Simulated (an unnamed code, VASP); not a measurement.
**BaTiO3: VASP beside the unnamed code**

File POSCAR:

```
BaTiO3
1.0
    2.8368974874      1.6378835280      2.3209936158
   -2.8368974874      1.6378835280      2.3209936158
    0.0000000000     -3.2757670560      2.3209936158
Ba Ti O
1 1 3
Direct
    0.9999656897      0.9999656897      0.9999656897
    0.5077048750      0.5077048750      0.5077048750
    0.5784239299      0.5784239299      1.0726915498
    0.4922539385      0.9865215584      0.4922539385
    0.9865215584      0.4922539385      0.4922539385
```

The input INCAR.step1:

```
SYSTEM = BaTiO3
PREC = Accurate
ENCUT = 520
ISMEAR = 0
SIGMA = 0.05
LREAL = .FALSE.
LASPH = .TRUE.
NELM = 150
LMAXMIX = 4
LDAU = .TRUE.
LDAUTYPE = 2
LDAUL = -1 2 -1
LDAUU = 0 4 0
LDAUJ = 0 0 0
NBANDS = 28
GGA = PE
ALGO = Normal
EDIFF = 1E-4
LWAVE = .TRUE.
LCHARG = .FALSE.
```

The input INCAR.step2:

```
SYSTEM = BaTiO3
PREC = Accurate
ENCUT = 520
EDIFF = 1E-7
ISMEAR = 0
SIGMA = 0.05
LREAL = .FALSE.
LASPH = .TRUE.
NELM = 150
ALGO = Normal
ISIF = 2
LWAVE = .FALSE.
LCHARG = .FALSE.
LMAXMIX = 4
LDAU = .TRUE.
LDAUTYPE = 2
LDAUL = -1 2 -1
LDAUU = 0 4 0
LDAUJ = 0 0 0
LDAUPRINT = 1
METAGGA = R2SCAN
LMIXTAU = .TRUE.
NBANDS = 28
ISTART = 1
```

File KPOINTS:

```
Automatic mesh
0
G
  6 6 6
  0 0 0
```

Input for the unnamed code:

```yaml
crystal:
  lattice:
    - [2.8368974874, 1.637883528, 2.3209936158]
    - [-2.8368974874, 1.637883528, 2.3209936158]
    - [0.0, -3.275767056, 2.3209936158]
  atoms:
    - { symbol: Ba, position: [0.9999656897, 0.9999656897, 0.9999656897] }
    - { symbol: Ti, position: [0.507704875, 0.507704875, 0.507704875] }
    - { symbol: O, position: [0.5784239299, 0.5784239299, 1.0726915498] }
    - { symbol: O, position: [0.4922539385, 0.9865215584, 0.4922539385] }
    - { symbol: O, position: [0.9865215584, 0.4922539385, 0.4922539385] }
basis:
  ecutwfc: 500
kpoints:
  mp_grid: { grid: [6, 6, 6] }
hamiltonian:
  xc: r2scan
  hubbard: { sites: [{ species: Ti, l: d, u_eff: 4.0 }] }
scf:
  occupations: { method: gaussian, width: 0.05 }
output:
  forces: true
  stress: true
  eigenvalues: true
```

Alike in both runs: task single point; functional r2SCAN; k mesh 6 × 6 × 6; occupations gaussian, width 0.05 eV; no spin polarisation; Hubbard terms Ti d U = 4.0 eV.

```csv
,VASP,unnamed code
version,VASP 6.6.1,unnamed code
potentials or method,"VASP PAW PBE potentials, release 64 (Ba_sv, Ti_sv, O)","scalar-relativistic, plane waves, PAW"
plane-wave cutoff (eV),520,500
valence electrons in the cell,40,40
```

The unnamed code gave:

- gap on the k mesh at the Fermi level (eV): 2.81
- least direct gap on the mesh (eV): 3.24
- pressure (GPa): 6.3
- traceless stress, the component that is largest in VASP (GPa): -1.77
- rms of the force components (eV/Å): 1.496

Question: What did VASP give for the same quantities?

Answer: gap on the k mesh at the Fermi level (eV): 2.81; least direct gap on the mesh (eV): 3.25; pressure (GPa): 10.7; traceless stress, the component that is largest in VASP (GPa): -2.53; rms of the force components (eV/Å): 1.687.

VASP's potentials were made for PBE, not for r2SCAN. The programs project onto different local orbitals, so the same U acts differently, and such runs can settle in different states. Atom by atom the forces differ by 0.356 eV/Å (rms over components).

Spin-orbit coupling is off throughout.

Time and hardware:

- unnamed code: 19 s of wall time on 2 threads of an Intel Xeon Platinum 8488C (Sapphire Rapids), started by `dft run input.yaml --threads 2 --pin off --max-ram 5120MiB --backend cpu --events-out ev --progress --plain --runs-dir out`.

Each time is that of a single run on a host shared with other jobs, which can slow it. A run may also have computed things that aren't shown. The unnamed code was a development build. These times show the scale of the cost.
